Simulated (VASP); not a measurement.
Wanted: the native input for a VASP 6.6.1 run.

| Quantity | Value |
| --- | --- |
| Task | relaxation of cell and atoms |
| Functional | PBE |
| Potentials or basis | VASP PAW PBE potentials, release 64 (Al, Cl) |
| Cutoff | 500 eV |
| k mesh | 5 × 5 × 5 |
| Occupations | gaussian, width 0.2 eV |
| Spin | no spin polarisation |
| Dipole correction | no |
| Further INCAR settings | ALGO = Normal; EDIFF = 1e-07; IBRION = 2; EDIFFG = -0.08; NSW = 36; ISIF = 3 |

The structure of Al3Cl lies in POSCAR:

```
Al3Cl
1.0
    0.0000000000      3.4289225500      3.4289225500
    3.4289225500      0.0000000000      3.4289225500
    3.4289225500      3.4289225500      0.0000000000
Al Cl
3 1
Direct
    0.2500000000      0.2500000000      0.2500000000
    0.7500000000      0.7500000000      0.7500000000
    0.5000000000      0.5000000000      0.5000000000
    0.0000000000      0.0000000000      0.0000000000
```

The cell was generated, and may not be a known phase.

One way to write it, as run:

INCAR

```
SYSTEM = Al3Cl
PREC     = Accurate       ! precision mode
ENCUT    = 500            ! plane-wave cutoff, eV
EDIFF    = 1E-7           ! SCF threshold, eV
ISMEAR   = 0              ! smearing method
SIGMA    = 0.2            ! smearing width, eV
LREAL    = .False.        ! projectors in reciprocal space
LASPH    = .True.         ! aspherical terms in the spheres
NELM     = 120            ! most SCF steps
ALGO     = Normal         ! electronic algorithm
ISIF     = 3              ! what is computed and relaxed
LWAVE    = .False.        ! write WAVECAR
LCHARG   = .False.        ! write CHGCAR
GGA      = PE             ! functional
IBRION   = 2              ! ionic algorithm
NSW      = 36             ! ionic steps
EDIFFG   = -0.08          ! ionic threshold
GGA_COMPAT= .False.      
NELMIN   = 4
```

KPOINTS

```
Automatic mesh
0
Gamma
  5 5 5
  0 0 0
```

Potentials or basis: VASP PAW PBE potentials, release 64 (Al, Cl).

The run is started by

```sh
$ cat potpaw_PBE.64/Al/POTCAR potpaw_PBE.64/Cl/POTCAR > POTCAR
$ mpirun -np 1 vasp_std > vasp.out
```

Results of the run:

* Relaxed volume: 19.21 Å³/atom
* Relaxed cell: a = 4.772 Å, b = 4.772 Å, c = 4.772 Å, α = 60.00°, β = 60.00°, γ = 60.00°
* Space group after relaxing (to 0.1 Å): Fm-3m (No. 225)
* Energy gained by relaxing: 4.7 meV/atom
* Ionic steps: 3
* Pressure after relaxing: 0.0 GPa
* Band gap on the k mesh: zero (bands 8 and 9 overlap by 0.45 eV)

Wall time 21 s on 1 thread of Intel(R) Xeon(R) Processor (Emerald Rapids), on a shared host, peak memory 0.2 GiB.
